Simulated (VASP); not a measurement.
Input of a VASP 6.6.1 run:

INCAR

```
ALGO = Normal ; DIPOL = 0.5 0.5 0.336
EDIFF = 1E-6 ; ENCUT = 520
GGA = PE ; GGA_COMPAT = False
IDIPOL = 3 ; ISIF = 2
ISMEAR = 0 ; LASPH = True
LCHARG = True ; LDIPOL = True
LELF = True ; LREAL = False
LVACPOTAV = True ; LVHAR = True
LWAVE = False ; NBANDS = 16
NELM = 120 ; NELMDL = -8
PREC = Accurate ; SIGMA = 0.1
```

KPOINTS

```
k-points
0
Gamma
  9 7 1
```

Contents of POSCAR:

```
Al4N
1.0
    2.8567582918      0.0000000000      0.0000000000
    0.0000000000      4.0400663207      0.0000000000
    0.0000000000      0.0000000000     19.7432786975
Al N
4 1
Direct
    0.5000000000      0.5000000000      0.2026005944
    0.0000000000      0.0000000000      0.2749482105
    0.5000000000      0.5000000000      0.3495466415
    0.0000000000      0.0000000000      0.4175232910
    0.5000000000      0.2000000000      0.4358221735
```

Potentials or basis: VASP PAW PBE potentials, release 64 (Al, N).

Run with:

```console
$ cat potpaw_PBE.64/Al/POTCAR potpaw_PBE.64/N/POTCAR > POTCAR
$ mpirun -np 1 vasp_std > vasp.out
```

Task: What does it give for the band gap on the k mesh?

Result: Zero (an odd number of electrons rules out a gap without spin polarisation).

Task: Predict the largest force.

Result: 3.117 eV/Å.

Forces in eV/Å, atoms in the order of the input:
```
Al   0.000  0.047  0.328
Al   0.000 -0.111 -0.516
Al   0.000 -0.756  0.732
Al   0.000 -2.297 -0.553
N    0.000  3.117  0.009
```

Cost: the PBE single point behind this (5 atoms in its input) took 1.7 min (wall time) on one MPI rank of Intel Xeon (Emerald Rapids). The host was shared, so the time is rough.
